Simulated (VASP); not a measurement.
# Sc2SiSe (R-3m) in VASP: notebook, part 2 of 2

VASP 6.6.1. Earlier steps stand in the parts before.

## 4. Single point, PBE

This run uses another cell than the first one, of 20.61 Å³/atom.

INCAR

```
  ALGO = Normal
  EDIFF = 1E-6
  ENCUT = 520
  GGA = PE
  ISIF = 2
  ISMEAR = -1
  LASPH = True
  LCHARG = True
  LELF = True
  LREAL = False
  LVHAR = True
  LWAVE = False
  NBANDS = 24
  NELM = 60
  PREC = Accurate
  SIGMA = 0.15
```

KPOINTS

```
k-points
0
Gamma
  12 12 12
```

POSCAR

```
Sc2SiSe
1.0
    1.9174085886      1.1070163648      6.4728369246
   -1.9174085886      1.1070163648      6.4728369246
    0.0000000000     -2.2140327295      6.4728369246
Sc Si Se
2 1 1
Direct
    0.2458815216      0.2458815216      0.2458815216
    0.7541184784      0.7541184784      0.7541184784
    0.5000000000      0.5000000000      0.5000000000
    0.0000000000      0.0000000000      0.0000000000
```

Potentials or basis: VASP PAW PBE potentials, release 64 (Sc_sv, Si, Se).

Started as:

```
$ cat potpaw_PBE.64/Sc_sv/POTCAR potpaw_PBE.64/Si/POTCAR potpaw_PBE.64/Se/POTCAR > POTCAR
$ mpirun -np 1 vasp_std > vasp.out
```

OUTCAR:

```text
EDIFF = 1E-6
   ENCUT = 520
   GGA = PE
   ISIF = 2
   ISMEAR = -1
   LASPH = True
   LREAL = False
   NELM = 60
   PREC = Accurate

 ion  position               nearest neighbor table
   1  0.246  0.246  0.246-   3 2.70   3 2.70   3 2.70   4 2.79   4 2.79   4 2.79
   2  0.754  0.754  0.754-   3 2.70   3 2.70   3 2.70   4 2.79   4 2.79   4 2.79
   3  0.500  0.500  0.500-   1 2.70   2 2.70   1 2.70   1 2.70   2 2.70   2 2.70
   4  0.000  0.000  0.000-   2 2.79   1 2.79   2 2.79   2 2.79   1 2.79   1 2.79

  LATTYP: Found a trigonal (rhomboedric) cell.
 ALAT       =     6.8410203026
 COS(alpha) =     0.8428850275

  Lattice vectors:

 A1 = (   1.9174085886,   1.1070163648,   6.4728369246)
 A2 = (  -1.9174085886,   1.1070163648,   6.4728369246)
 A3 = (   0.0000000000,  -2.2140327295,   6.4728369246)

Analysis of symmetry for initial positions (statically):
=====================================================================
 Subroutine PRICEL returns:
 Original cell was already a primitive cell.

 Routine SETGRP: Setting up the symmetry group for a
 trigonal (rhombohedral) supercell.

 Subroutine GETGRP returns: Found 12 space group operations
 (whereof 12 operations were pure point group operations)
 out of a pool of 12 trial point group operations.

The static configuration has the point symmetry D_3d.

Analysis of symmetry for dynamics (positions and initial velocities):
=====================================================================
 Subroutine PRICEL returns:
 Original cell was already a primitive cell.

 Routine SETGRP: Setting up the symmetry group for a
 trigonal (rhombohedral) supercell.

 Subroutine GETGRP returns: Found 12 space group operations
[... 120 lines left out ...]
   EMIN   =  10.00;   EMAX   =-10.00  energy-range for DOS
   EFERMI =   0.00;   METHOD = LEGACY
   ISMEAR =    -1;   SIGMA  =   0.15  broadening in eV -4-tet -1-fermi 0-gaus
   EFERMI_NEDOS =   21; number of points for ismear=-14 and -15
   IALGO  =     38    algorithm
   IMIX   =      4    mixing-type and parameters
     AMIX     =   0.40;   BMIX     =  1.00
     AMIX_MAG =   1.60;   BMIX_MAG =  1.00
  volume/ion in A,a.u.               =      20.61       139.08
  Fermi-wavevector in a.u.,A,eV,Ry     =   1.194226  2.256760 19.404307  1.426176
  Thomas-Fermi vector in A             =   2.330221
   LORBIT       =      0    0 simple, 1 ext, 2 COOP (PROOUT), +10 PAW based schemes
   GGA     = PE    functional components
   LHFCALC =     F    Hartree Fock is set to
   AEXX    =    0.0000 exact exchange contribution
   IVDW    =     0    specifies the selected vdW correction
   LEPSILON=     F    determine dielectric tensor
   LRPA    =     F    only Hartree local field effects (RPA)
 non-spin polarized calculation
  energy-cutoff  :      520.00
  volume of cell :       82.44
 maximum number of plane-waves:      2244
 NGX is ok and might be reduce to    54

 number of electron      32.0000000 magnetization

 Free energy of the ion-electron system (eV)
  ---------------------------------------------------
  ext. energy  EPLUGINS =         0.00000000
  ---------------------------------------------------
  free energy    TOTEN  =       -26.13948721 eV

  energy without entropy =      -26.05017946  energy(sigma->0) =      -26.09483333

 E-fermi :   5.2351     XC(G=0): -10.2243

 val. band max:        5.2324142339   @ k =  -0.4167   0.3333   0.3333
 cond. band min:       5.2352078845   @ k =  -0.2500   0.2500   0.2500
 fundamental gap:      0.0027936507
 Fermi energy:         5.2351333505

 k-point     1 :       0.0000    0.0000    0.0000
  band No.  band energies     occupation
      1     -44.3946      2.00000
      2     -44.3880      2.00000
      3     -23.0975      2.00000
      4     -23.0105      2.00000
      5     -23.0038      2.00000
      6     -23.0038      2.00000
[... 637 lines left out ...]
     23       8.1275      0.00000
     24       8.5908      0.00000

 [... further k-points ...]

------------------------ aborting loop because EDIFF is reached ----------------------------------------

  FORCE on cell =-STRESS in cart. coord.  units (eV):
  Direction    XX          YY          ZZ          XY          YZ          ZX
  --------------------------------------------------------------------------------------
  -------------------------------------------------------------------------------------
  Total        0.0842313      0.0842313      0.0922991      0.0000000      0.0000000      0.0000000
  in kB        1.6370791      1.6370791      1.7938796      0.0000000      0.0000000      0.0000000
  external PRESSURE =       1.6893459 kB  Pullay stress =       0.0000000 kB

 VOLUME and BASIS-vectors are now :
 -----------------------------------------------------------------------------
  energy-cutoff  :      520.00
  volume of cell :       82.44
      direct lattice vectors                 reciprocal lattice vectors
     1.917408589  1.107016365  6.472836925     0.260768624  0.150554835  0.051497255
    -1.917408589  1.107016365  6.472836925    -0.260768624  0.150554835  0.051497255
     0.000000000 -2.214032729  6.472836925     0.000000000 -0.301109671  0.051497255

 POSITION                                       TOTAL-FORCE (eV/Angst)
 -----------------------------------------------------------------------------------
      0.00000      0.00000      4.77465        -0.000000      0.000000      0.001342
      0.00000      0.00000     14.64386        -0.000000     -0.000000     -0.001342
      0.00000      0.00000      9.70926         0.000000     -0.000000     -0.000000
      0.00000      0.00000      0.00000        -0.000000     -0.000000      0.000000
 -----------------------------------------------------------------------------------
    total drift:                               -0.000000     -0.000000      0.000000

  FREE ENERGIE OF THE ION-ELECTRON SYSTEM (eV)
  ---------------------------------------------------
  free  energy   TOTEN  =       -26.1394872090 eV

  energy  without entropy=      -26.0501794585  energy(sigma->0) =      -26.09483333
```

stdout:

```text
POSCAR found type information on POSCAR ScSiSe
 POSCAR found :  3 types and       4 ions
 scaLAPACK will be used
 LDA part: xc-table for (Slater+PW92), standard interpolation
 POSCAR, INCAR and KPOINTS ok, starting setup
 FFT: planning ... GRIDC
 FFT: planning ... GRID_SOFT
 FFT: planning ... GRID
 WAVECAR not read
 entering main loop
```

Run time: 9.8 min. Hardware: 1 thread of Intel Xeon 6975P-C (Granite Rapids), shared host; peak memory 0.66 GiB.

Results:

| Property | Result |
| --- | --- |
| Free energy | -26.1395 eV |
| Pressure | 0.2 GPa |
| Band gap on the k mesh | zero (bands 16 and 17 overlap by 1.11 eV) |

Levels at points of the mesh, in eV from the Fermi level:
| k point | band 14 | band 15 | band 16 | band 17 | band 18 | band 19 |
| --- | --- | --- | --- | --- | --- | --- |
| (0.00, 0.00, 0.00) | 0.15 | 0.69 | 0.79 | 0.79 | 0.88 | 0.88 |
| (0.50, 0.00, 0.00) | -3.12 | -1.72 | -0.54 | 0.58 | 1.37 | 2.59 |
| (0.50, 0.50, 0.00) | -2.18 | -0.87 | -0.74 | -0.30 | 1.87 | 2.42 |
| (0.50, 0.50, 0.50) | -2.40 | -0.38 | -0.38 | 1.43 | 1.43 | 1.53 |

## 5. Overview

| task | cell | k mesh | cutoff (eV) | smearing | gap on the mesh (eV) | pressure (GPa) |
| --- | --- | --- | --- | --- | --- | --- |
| relaxation of cell and atoms | relaxed from a = 6.507 Å, angles 31.3°, 4 atoms, atomic positions A | 6 × 6 × 6 | 600 | gaussian 0.1 eV | none | 0.0 |
| single point | a = 6.826 Å, angles 32.7°, 4 atoms, atomic positions B | 12 × 12 × 12 | 520 | gaussian 0.1 eV | none | 0.2 |
| single point | a = 6.841 Å, angles 32.6°, 4 atoms, atomic positions C | 12 × 12 × 12 | 520 | fermi-dirac 0.15 eV | none | 0.2 |

Alike in all rows: level PBE; potentials or basis VASP PAW PBE potentials, release 64 (Sc_sv, Si, Se); no spin polarisation.

Caveats: the volume moved by over 15 % at a fixed basis, so the end points are rough (at least some runs).

Absolute energies hang on the potentials; compare differences alone.

The gap in the log of VASP goes by the Fermi energy; the results here count the filled bands.